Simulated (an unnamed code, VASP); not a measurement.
## Two plane-wave programs on Mg4S

Contents of INCAR:

```
PREC = Accurate
ENCUT = 600
EDIFF = 1E-7
ISMEAR = 0
SIGMA = 0.2
LREAL = False
LASPH = True
NELM = 80
ALGO = Normal
ISIF = 3
LWAVE = False
LCHARG = False
GGA = PE
IBRION = 2
NSW = 36
EDIFFG = -0.08
```

The input KPOINTS:

```
Automatic mesh
0
Gamma
  3 3 3
```

Contents of POSCAR:

```
Mg4S
1.0
   -3.9821203100      3.9821203100      3.4314250500
    3.9821203100     -3.9821203100      3.4314250500
    3.9821203100      3.9821203100     -3.4314250500
Mg S
8 2
Direct
    0.9944984300      0.4944984300      0.1579287100
    0.3365697200      0.8365697200      0.8420712900
    0.4944984300      0.3365697200      0.5000000000
    0.8365697200      0.9944984300      0.5000000000
    0.1634302800      0.0055015700      0.5000000000
    0.5055015700      0.6634302800      0.5000000000
    0.6634302800      0.1634302800      0.1579287100
    0.0055015700      0.5055015700      0.8420712900
    0.7500000000      0.2500000000      0.5000000000
    0.2500000000      0.7500000000      0.5000000000
```

Input for the unnamed code:

```yaml
crystal:
  lattice:
    - [-3.98212031, 3.98212031, 3.43142505]
    - [3.98212031, -3.98212031, 3.43142505]
    - [3.98212031, 3.98212031, -3.43142505]
  atoms:
    - { symbol: Mg, position: [0.99449843, 0.49449843, 0.15792871] }
    - { symbol: Mg, position: [0.33656972, 0.83656972, 0.84207129] }
    - { symbol: Mg, position: [0.49449843, 0.33656972, 0.5] }
    - { symbol: Mg, position: [0.83656972, 0.99449843, 0.5] }
    - { symbol: Mg, position: [0.16343028, 0.00550157, 0.5] }
    - { symbol: Mg, position: [0.50550157, 0.66343028, 0.5] }
    - { symbol: Mg, position: [0.66343028, 0.16343028, 0.15792871] }
    - { symbol: Mg, position: [0.00550157, 0.50550157, 0.84207129] }
    - { symbol: S, position: [0.75, 0.25, 0.5] }
    - { symbol: S, position: [0.25, 0.75, 0.5] }
basis:
  ecutwfc: 420
kpoints:
  mp_grid: { grid: [3, 3, 3] }
hamiltonian:
  xc: pbe
scf:
  occupations: { method: gaussian, width: 0.2 }
  lower_state_search: "off"
output:
  forces: true
  stress: true
  eigenvalues: true
relax:
  adjacent_minimum: "off"
  f_tol: 0.08
  max_steps: 16
  cell: { stress_tol: 0.8 }
```

Alike in both runs: task relaxation of cell and atoms; functional PBE; k mesh 3 × 3 × 3; occupations gaussian, width 0.2 eV; no spin polarisation.

```csv
,VASP,unnamed code
version,VASP 6.6.1,unnamed code
potentials or method,"VASP PAW PBE potentials, release 64 (Mg, S), cutoff 600 eV","scalar-relativistic, plane waves, PAW"
valence electrons in the cell,28,92
```

|  | VASP | unnamed code | unnamed code less VASP |
| --- | --- | --- | --- |
| gap on the k mesh at the Fermi level, each at its own relaxed structure (eV) | none | none | - |
| relaxed volume (Å³/atom) | 45.67 | 45.00 | -0.677 |
| relaxed cell length with the largest relative difference (Å) | 8.414 | 8.369 | -0.0443 |

A gap of «none» marks a metal or a gap that the smearing closes. VASP's potentials hold 28 valence electrons a cell and the unnamed code's 92, so a difference there can come from the potentials and not from the codes.

The k mesh is coarse, so the values compare programs but aren't converged. Noted on VASP's run: the volume moved by over 15 %.

Run times:

|  | unnamed code | VASP |
| --- | --- | --- |
| wall time | 178 s | not given |
| run on | 1 thread | 1 core |
| processor | AMD EPYC (Zen 3) | Intel Xeon Platinum 8259CL (Skylake/Cascade Lake) |
| launch command | `dft run input.yaml --threads 1 --pin off --max-ram 2560MiB --backend cpu --events-out ev --progress --plain --runs-dir out` | `mpirun -np 1 vasp_std > vasp.out` |

Each run was timed once on a host shared with other jobs, which can slow it. The unnamed code's time covers its whole relaxation, of 13 steps. The unnamed code was a development build.
